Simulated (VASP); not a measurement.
# Si3Ge3N8 (Pm) in VASP: single point with r2SCAN

Aim: the single point of Si3Ge3N8 with r2SCAN.

Program: VASP 6.6.1. These are calculated values, not measurements. Logs are shortened: lines on timing, memory, paths and dates and some standing lists are left out, and cuts for length are marked.

## 1. The cell of the first run

It takes space group Pm (No. 6, monoclinic). Conventional cell: a = 7.809 Å, b = 2.992 Å, c = 7.835 Å, α = 90.00°, β = 119.88°, γ = 90.00°. Within 2.3 Å of Si (site symmetry m) lie 4 N at 1.73 to 1.78 Å. Si (site symmetry m) has 4 N at 1.74 to 1.78 Å within 2.3 Å. Si (site symmetry m) has 4 N at 1.74 to 1.77 Å within 2.3 Å. Ge (site symmetry m) has 4 N at 1.81 to 1.83 Å within 2.4 Å. Within 2.4 Å of Ge (site symmetry m) lie 4 N at 1.80 to 1.82 Å. Ge (site symmetry m) has 4 N at 1.80 to 1.85 Å within 2.4 Å. N (site symmetry m) has 2 Si at 1.74 Å and 1 Ge at 1.82 Å within 2.3 Å. Within 2.3 Å of N (site symmetry m) lie 1 Si at 1.74 Å and 2 Ge at 1.82 to 1.83 Å.

## 2. Single point, r2SCAN

POSCAR

```
Si3Ge3N8
1.0
    7.8346660087      0.0000000000     -0.0158661128
    0.0000000000      2.9924985948      0.0000000000
   -3.9310754419      0.0000000000      6.7789435678
Si Ge N
3 3 8
Direct
    0.5943617098      0.5000000000      0.8294587466
    0.8272751922      0.0000000000      0.2297734864
    0.2291583778      0.5000000000      0.4067722915
    0.7652077216      0.0000000000      0.5953434930
    0.1759837114      0.5000000000      0.7624093264
    0.4044069793      0.0000000000      0.1763548815
    0.3417831691      0.5000000000      0.6632128064
    0.6730836965      0.0000000000      0.3300715627
    0.6992418834      0.5000000000      0.6809264420
    0.6683606389      0.0000000000      0.9707313222
    0.0291941515      0.0000000000      0.6911784236
    0.9692925532      0.5000000000      0.2969987481
    0.2953841051      0.0000000000      0.3377524294
    0.3272661102      0.5000000000      0.0290160403
```

INCAR.step1

```
PREC     = Accurate       # precision mode
ENCUT    = 520            # plane-wave cutoff, eV
ISMEAR   = -1             # smearing method
SIGMA    = 0.02           # smearing width, eV
LREAL    = F              # projectors in reciprocal space
LASPH    = T              # aspherical terms in the spheres
NELM     = 100            # most SCF steps
NBANDS   = 60             # bands
GGA      = PE             # functional
ALGO     = Normal         # electronic algorithm
EDIFF    = 1E-4           # SCF threshold, eV
LWAVE    = T              # write WAVECAR
LCHARG   = F              # write CHGCAR
```

INCAR.step2

```
PREC     = Accurate       # precision mode
ENCUT    = 520            # plane-wave cutoff, eV
EDIFF    = 1E-7           # SCF threshold, eV
ISMEAR   = -1             # smearing method
SIGMA    = 0.02           # smearing width, eV
LREAL    = F              # projectors in reciprocal space
LASPH    = T              # aspherical terms in the spheres
NELM     = 100            # most SCF steps
ALGO     = Normal         # electronic algorithm
ISIF     = 2              # what is computed and relaxed
LWAVE    = F              # write WAVECAR
LCHARG   = T              # write CHGCAR
METAGGA  = R2SCAN         # meta-GGA
LMIXTAU  = T            
LELF     = T              # ELF
LVHAR    = T            
NBANDS   = 60             # bands
ISTART   = 1
```

KPOINTS

```
regular mesh
0
Gamma
  4 8 4
```

Potentials or basis: VASP PAW PBE potentials, release 64 (Si, Ge_d, N).

Started as:

```console
$ cat potpaw_PBE.64/Si/POTCAR potpaw_PBE.64/Ge_d/POTCAR potpaw_PBE.64/N/POTCAR > POTCAR
$ cp INCAR.step1 INCAR
$ mpirun -np 1 vasp_std > vasp.out
$ cp INCAR.step2 INCAR
$ mpirun -np 1 vasp_std > vasp.out
```

OUTCAR:

```text
PREC = Accurate
   ENCUT = 520
   EDIFF = 1E-7
   ISMEAR = -1
   LREAL = F
   LASPH = T
   NELM = 100
   ISIF = 2
   METAGGA = R2SCAN
   ISTART = 1

 ion  position               nearest neighbor table
   1  0.594  0.500  0.829-   9 1.73   7 1.74  10 1.78  10 1.78   3 3.10   2 3.11   2 3.11
   2  0.827  0.000  0.230-   8 1.74  10 1.77  12 1.78  12 1.78   1 3.11   1 3.11   3 3.11   3 3.11

   3  0.229  0.500  0.407-   7 1.74  13 1.76  13 1.76  12 1.77   5 3.02   1 3.10   2 3.11   2 3.11

   4  0.765  0.000  0.595-  11 1.81   9 1.82   9 1.82   8 1.83
   5  0.176  0.500  0.762-  11 1.80  11 1.80  14 1.81   7 1.82   3 3.02
   6  0.404  0.000  0.176-  14 1.80  14 1.80   8 1.82  13 1.85
   7  0.342  0.500  0.663-   1 1.74   3 1.74   5 1.82
   8  0.673  0.000  0.330-   2 1.74   6 1.82   4 1.83
   9  0.699  0.500  0.681-   1 1.73   4 1.82   4 1.82
  10  0.668  0.000  0.971-   2 1.77   1 1.78   1 1.78
  11  0.029  0.000  0.691-   5 1.80   5 1.80   4 1.81
  12  0.969  0.500  0.297-   3 1.77   2 1.78   2 1.78
  13  0.295  0.000  0.338-   3 1.76   3 1.76   6 1.85
  14  0.327  0.500  0.029-   6 1.80   6 1.80   5 1.81

  LATTYP: Found a simple monoclinic cell.
 ALAT       =     7.8087922226
 B/A-ratio  =     0.3832216954
 C/A-ratio  =     1.0033154745
 COS(beta)  =    -0.4981418968

  Lattice vectors:

 A1 = (   3.9035905668,   0.0000000000,   6.7630774550)
 A2 = (   0.0000000000,   2.9924985948,   0.0000000000)
 A3 = (  -7.8346660087,   0.0000000000,   0.0158661128)

Analysis of symmetry for initial positions (statically):
=====================================================================
 Subroutine PRICEL returns:
 Original cell was already a primitive cell.

 Routine SETGRP: Setting up the symmetry group for a
 simple monoclinic supercell.

 Subroutine GETGRP returns: Found  2 space group operations
 (whereof  2 operations were pure point group operations)
 out of a pool of  4 trial point group operations.

The static configuration has the point symmetry C_1h.

Analysis of symmetry for dynamics (positions and initial velocities):
=====================================================================
 Subroutine PRICEL returns:
 Original cell was already a primitive cell.

 Routine SETGRP: Setting up the symmetry group for a
 simple monoclinic supercell.

 Subroutine GETGRP returns: Found  2 space group operations
 (whereof  2 operations were pure point group operations)
 out of a pool of  4 trial point group operations.

The dynamic configuration has the point symmetry C_1h.

 Subroutine INISYM returns: Found  2 space group operations
 (whereof  2 operations are pure point group operations),
 and found     1 'primitive' translations

----------------------------------------------------------------------------------------

                                     Primitive cell

  volume of cell :     158.7472

  direct lattice vectors                    reciprocal lattice vectors
     7.834666009  0.000000000 -0.015866113     0.127787928  0.000000000  0.074103580
     0.000000000  2.992498595  0.000000000     0.000000000  0.334168912  0.000000000
    -3.931075442  0.000000000  6.778943568     0.000299088  0.000000000  0.147689050

  length of vectors
     7.834682074  2.992498595  7.836289302     0.147719650  0.334168912  0.147689353

  position of ions in fractional coordinates (direct lattice)
     0.594361710  0.500000000  0.829458747
     0.827275192  0.000000000  0.229773486
     0.229158378  0.500000000  0.406772291
     0.765207722  0.000000000  0.595343493
     0.175983711  0.500000000  0.762409326
     0.404406979  0.000000000  0.176354882
     0.341783169  0.500000000  0.663212806
     0.673083697  0.000000000  0.330071563
     0.699241883  0.500000000  0.680926442
     0.668360639  0.000000000  0.970731322
     0.029194152  0.000000000  0.691178424
     0.969292553  0.500000000  0.296998748
     0.295384105  0.000000000  0.337752429
     0.327266110  0.500000000  0.029016040

  ion indices of the primitive-cell ions
   primitive index   ion index
                 1           1
                 2           2
                 3           3
                 4           4
                 5           5
                 6           6
                 7           7
                 8           8
                 9           9
                10          10
                11          11
                12          12
                13          13
                14          14

----------------------------------------------------------------------------------------

 KPOINTS: regular mesh

Automatic generation of k-mesh.
 Grid dimensions read from file:
 generate k-points for:    4    8    4

 Generating k-lattice:

  Cartesian coordinates                     Fractional coordinates (reciprocal lattice)
     0.031946982  0.000000000  0.018525895     0.250000000  0.000000000  0.000000000
     0.000000000  0.041771114  0.000000000     0.000000000  0.125000000  0.000000000
     0.000074772  0.000000000  0.036922263     0.000000000  0.000000000  0.250000000

  Length of vectors
     0.036929913  0.041771114  0.036922338

  Shift w.r.t. Gamma in fractional coordinates (k-lattice)
     0.000000000  0.000000000  0.000000000

 Subroutine IBZKPT returns following result:
 ===========================================

 Found     50 irreducible k-points:

 Following reciprocal coordinates:
            Coordinates               Weight
  0.000000  0.000000  0.000000      1.000000
  0.250000  0.000000 -0.000000      2.000000
  0.500000  0.000000 -0.000000      1.000000
  0.000000  0.125000  0.000000      2.000000
  0.250000  0.125000 -0.000000      4.000000
  0.500000  0.125000 -0.000000      2.000000
[... 16 lines left out ...]
 -0.250000  0.125000  0.250000      4.000000
  0.000000  0.250000  0.250000      4.000000
 [... further k-points ...]
   k-points           NKPTS =     50   k-points in BZ     NKDIM =     50   number of bands    NBANDS=     60
   number of dos      NEDOS =    301   number of ions     NIONS =     14
   total plane-waves  NPLWV =  86400
   dimension x,y,z NGX =    60 NGY =   24 NGZ =   60
   dimension x,y,z NGXF=   120 NGYF=   48 NGZF=  120
   ions per type =               3   3   8
   NGX,Y,Z   is equivalent  to a cutoff of  12.73, 13.33, 12.73 a.u.
   NGXF,Y,Z  is equivalent  to a cutoff of  25.46, 26.67, 25.46 a.u.
 SYSTEM =  unknown system
   PREC   = accura    normal or accurate (medium, high low for compatibility)
   ISTART =      1    job   : 0-new  1-cont  2-samecut
   ICHARG =      0    charge: 1-file 2-atom 10-const
   ISPIN  =      1    spin polarized calculation?
   LNONCOLLINEAR =      F non collinear calculations
   LSORBIT =      F    spin-orbit coupling
   LASPH  =      T    aspherical Exc in radial PAW
   ENCUT  =  520.0 eV  38.22 Ry    6.18 a.u.  14.57  5.56 14.57*2*pi/ulx,y,z
   NELM   =    100;   NELMIN=  2; NELMDL=  0     # of ELM steps
   EDIFF  = 0.1E-06   stopping-criterion for ELM
   LREAL  =      F    real-space projection
   EDIFFG = 0.1E-05   stopping-criterion for IOM
   NSW    =      0    number of steps for IOM
   IBRION =     -1    ionic relax: 0-MD 1-quasi-New 2-CG
   NFREE  =      0    steps in history (QN), initial steepest desc. (CG)
   ISIF   =      2    stress and relaxation
   ISYM   =      2    0-nonsym 1-usesym 2-fastsym
   POTIM  = 0.5000    time-step for ionic-motion
   TEBEG  =    0.0;   TEEND  =   0.0 temperature during run
   PSTRESS=    0.0 pullay stress
   NELECT =      94.0000    total number of electrons
   NUPDOWN=      -1.0000    fix difference up-down
   EMIN   =  10.00;   EMAX   =-10.00  energy-range for DOS
   EFERMI =   0.00;   METHOD = LEGACY
   ISMEAR =    -1;   SIGMA  =   0.02  broadening in eV -4-tet -1-fermi 0-gaus
   EFERMI_NEDOS =   21; number of points for ismear=-14 and -15
   IALGO  =     38    algorithm
   IMIX   =      4    mixing-type and parameters
     AMIX     =   0.40;   BMIX     =  1.00
     AMIX_MAG =   1.60;   BMIX_MAG =  1.00
  volume/ion in A,a.u.               =      11.34        76.52
  Fermi-wavevector in a.u.,A,eV,Ry     =   1.374724  2.597851 25.713175  1.889865
  Thomas-Fermi vector in A             =   2.500124
   LORBIT       =      0    0 simple, 1 ext, 2 COOP (PROOUT), +10 PAW based schemes
   METAGGA = R2SCAN    functional components
   LHFCALC =     F    Hartree Fock is set to
   AEXX    =    0.0000 exact exchange contribution
   IVDW    =     0    specifies the selected vdW correction
   LEPSILON=     F    determine dielectric tensor
   LRPA    =     F    only Hartree local field effects (RPA)
 non-spin polarized calculation
  energy-cutoff  :      520.00
  volume of cell :      158.75
 maximum number of plane-waves:      4325
 NGX is ok and might be reduce to    60
   NGX = 29   NGY = 11   NGZ = 29

 number of electron      94.0000003 magnetization

 Free energy of the ion-electron system (eV)
  ---------------------------------------------------
  ext. energy  EPLUGINS =         0.00000000
  ---------------------------------------------------
  free energy    TOTEN  =      -151.12273524 eV

  energy without entropy =     -151.12273524  energy(sigma->0) =     -151.12273524

 E-fermi :   6.0985     XC(G=0): -11.6090

 val. band max:        5.5919498638   @ k =   0.0000   0.1250   0.0000
 cond. band min:       9.4790063812   @ k =   0.0000   0.0000   0.0000
 fundamental gap:      3.8870565173
 Fermi energy:         6.0985195133

 k-point     1 :       0.0000    0.0000    0.0000
  band No.  band energies     occupation
      1     -19.4855      2.00000
      2     -19.4369      2.00000
      3     -19.3991      2.00000
      4     -19.3384      2.00000
      5     -19.3062      2.00000
      6     -19.2919      2.00000
[... 51 lines left out ...]
     58      14.4826      0.00000
     59      15.3734      0.00000

 k-point     2 :       0.2500    0.0000   -0.0000
  band No.  band energies     occupation
      1     -19.4838      2.00000
      2     -19.4437      2.00000
      3     -19.3910      2.00000
      4     -19.3403      2.00000
      5     -19.3060      2.00000
      6     -19.2925      2.00000
[... 1353 lines left out ...]
     58      14.0498      0.00000
     59      14.5845      0.00000

 k-point    24 :       0.0000    0.2500    0.2500
  band No.  band energies     occupation
      1     -19.4452      2.00000
      2     -19.4207      2.00000
      3     -19.3917      2.00000
      4     -19.3375      2.00000
      5     -19.2979      2.00000
      6     -19.2824      2.00000
[... 51 lines left out ...]
     58      14.0191      0.00000
     59      14.1283      0.00000

 [... further k-points ...]

 [bands above 59 left out]

------------------------ aborting loop because EDIFF is reached ----------------------------------------

  FORCE on cell =-STRESS in cart. coord.  units (eV):
  Direction    XX          YY          ZZ          XY          YZ          ZX
  --------------------------------------------------------------------------------------
  -------------------------------------------------------------------------------------
  Total        0.2800540      0.2316879      0.2587341      0.0000000      0.0000000     -0.0221363
  in kB        2.8264817      2.3383406      2.6113077      0.0000000      0.0000000     -0.2234140
  external PRESSURE =       2.5920433 kB  Pullay stress =       0.0000000 kB

 VOLUME and BASIS-vectors are now :
 -----------------------------------------------------------------------------
  energy-cutoff  :      520.00
  volume of cell :      158.75
      direct lattice vectors                 reciprocal lattice vectors
     7.834666009  0.000000000 -0.015866113     0.127787928  0.000000000  0.074103580
     0.000000000  2.992498595  0.000000000     0.000000000  0.334168912  0.000000000
    -3.931075442  0.000000000  6.778943568     0.000299088  0.000000000  0.147689050

 POSITION                                       TOTAL-FORCE (eV/Angst)
 -----------------------------------------------------------------------------------
      1.39596      1.49625      5.61342         0.000027      0.000000     -0.000525
      5.57817      0.00000      1.54450        -0.006683      0.000000     -0.002228
      0.19633      1.49625      2.75385        -0.001342      0.000000      0.001982
      3.65481      0.00000      4.02366         0.006770      0.000000     -0.015232
     -1.61831      1.49625      5.16554         0.015475      0.000000      0.000120
      2.47513      0.00000      1.18908        -0.004539      0.000000      0.014172
      0.07062      1.49625      4.49046         0.048947      0.000000     -0.019635
      3.97585      0.00000      2.22686         0.054925      0.000000     -0.021307
      2.80155      1.49625      4.60487        -0.056568      0.000000      0.036578
      1.42036      0.00000      6.56993         0.001422      0.000000     -0.000169
     -2.48835      0.00000      4.68500        -0.009662      0.000000     -0.011143
      6.42656      1.49625      1.99796         0.001599      0.000000     -0.000904
      0.98651      0.00000      2.28492        -0.049001      0.000000      0.028792
      2.44996      1.49625      0.19151        -0.001371      0.000000     -0.010503
 -----------------------------------------------------------------------------------
    total drift:                                0.022140     -0.000000      0.001887

  FREE ENERGIE OF THE ION-ELECTRON SYSTEM (eV)
  ---------------------------------------------------
  free  energy   TOTEN  =      -151.1227352362 eV

  energy  without entropy=     -151.1227352362  energy(sigma->0) =     -151.12273524
```

Wall time 61 min (1 thread of AMD EPYC 9755, shared host); peak memory 0.51 GiB.

Results:

| Property | Result |
| --- | --- |
| Free energy | -151.1227 eV |
| Pressure | 0.3 GPa |
| Largest force | 0.067 eV/Å |
| Band gap on the k mesh | 3.89 eV (least direct gap 3.94 eV) |

Forces on the atoms (eV/Å):
```
Si   0.000  0.000 -0.001
Si  -0.007  0.000 -0.002
Si  -0.001  0.000  0.002
Ge   0.007  0.000 -0.015
Ge   0.015  0.000  0.000
Ge  -0.005  0.000  0.014
N    0.049  0.000 -0.020
N    0.055  0.000 -0.021
N   -0.057  0.000  0.037
N    0.001  0.000  0.000
N   -0.010  0.000 -0.011
N    0.002  0.000 -0.001
N   -0.049  0.000  0.029
N   -0.001  0.000 -0.011
```

Levels at points of the mesh, in eV from the valence-band top:
| k point | band 45 | band 46 | band 47 | band 48 | band 49 | band 50 |
| --- | --- | --- | --- | --- | --- | --- |
| (0.00, 0.00, 0.00) | -0.41 | -0.34 | -0.05 | 3.89 | 4.65 | 4.81 |
| (0.50, 0.00, 0.00) | -0.65 | -0.23 | -0.09 | 4.53 | 4.98 | 5.03 |
| (0.00, 0.50, 0.00) | -1.33 | -1.21 | -1.17 | 4.98 | 5.08 | 5.19 |
| (0.50, 0.50, 0.00) | -1.19 | -1.02 | -0.89 | 4.83 | 5.11 | 5.94 |
| (0.00, 0.00, 0.50) | -0.62 | -0.25 | -0.07 | 4.48 | 4.89 | 5.06 |
| (0.50, 0.00, 0.50) | -0.53 | -0.23 | -0.09 | 4.42 | 4.97 | 5.16 |
| (0.00, 0.50, 0.50) | -1.22 | -0.98 | -0.88 | 4.76 | 5.17 | 5.83 |
| (0.50, 0.50, 0.50) | -1.23 | -0.94 | -0.93 | 4.96 | 5.02 | 5.73 |

Caveat: the PAW data sets were made with another functional, which shifts forces and pressure a little.
